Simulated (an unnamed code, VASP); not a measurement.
**One calculation of MgO, two programs**

File POSCAR:

```
MgO
1.0
    0.0000000000      2.1065500000      2.1065500000
    2.1065500000      0.0000000000      2.1065500000
    2.1065500000      2.1065500000      0.0000000000
Mg O
1 1
Direct
    0.0000000000      0.0000000000      0.0000000000
    0.5000000000      0.5000000000      0.5000000000
```

The input INCAR.step1:

```
SYSTEM = MgO
PREC = Accurate
ENCUT = 920
ISMEAR = -1
SIGMA = 5E-4
LREAL = .FALSE.
LASPH = .TRUE.
NELM = 120
NBANDS = 15
GGA = PE
ALGO = Normal
EDIFF = 1E-5
LWAVE = .TRUE.
LCHARG = .FALSE.
GGA_COMPAT = .FALSE.
```

The input INCAR.step2:

```
SYSTEM = MgO
PREC = Accurate
ENCUT = 920
EDIFF = 1E-6
ISMEAR = -1
SIGMA = 5E-4
LREAL = .FALSE.
LASPH = .TRUE.
NELM = 120
ALGO = Normal
ISIF = 2
LWAVE = .FALSE.
LCHARG = .FALSE.
METAGGA = R2SCAN
LMIXTAU = .TRUE.
NBANDS = 15
ISTART = 1
GGA_COMPAT = .FALSE.
```

KPOINTS

```
regular mesh
0
G
  8 8 8
  0 0 0
```

Input for the unnamed code:

```yaml
crystal:
  lattice:
    - [0.0, 2.10655, 2.10655]
    - [2.10655, 0.0, 2.10655]
    - [2.10655, 2.10655, 0.0]
  atoms:
    - { symbol: Mg, position: [0.0, 0.0, 0.0] }
    - { symbol: O, position: [0.5, 0.5, 0.5] }
hamiltonian:
  xc: r2scan
  pseudopotentials: { kind: paw }
basis:
  ecutwfc: 500
kpoints:
  mp_grid: { grid: [8, 8, 8] }
scf:
  occupations: { method: fermi_dirac, width: 0.0005 }
  lower_state_search: "off"
  algorithm: density_mixing
  max_iter: 50
  mixing: {}
output:
  forces: true
  stress: true
```

Alike in both runs: task single point; functional r2SCAN; k mesh 8 × 8 × 8; occupations fermi-dirac, width 0.0005 eV; no spin polarisation.

|  | VASP | unnamed code |
| --- | --- | --- |
| version | VASP 6.6.1 | unnamed code |
| potentials or method | VASP PAW PBE potentials, release 64 (Mg_sv, O) | PAW, plane waves, scalar-relativistic |
| plane-wave cutoff (eV) | 920 | 500 |
| valence electrons in the cell | 16 | 16 |

|  | VASP | unnamed code | unnamed code less VASP |
| --- | --- | --- | --- |
| pressure (GPa) | -0.5 | -1.0 | -0.48 |

VASP's potentials were made for PBE, not for r2SCAN.

Run times:

- unnamed code: 1.1 s of wall time on 2 threads of an Intel Xeon Platinum 8259CL (Skylake/Cascade Lake), started by `dft run input.yaml --threads 2 --pin off --max-ram 5120MiB --backend cpu --events-out ev --progress --plain --runs-dir out`.

Each time is that of a single run on a host shared with other jobs, which can slow it. A run may also have computed things that aren't shown. The unnamed code was a development build. These times show the scale of the cost.
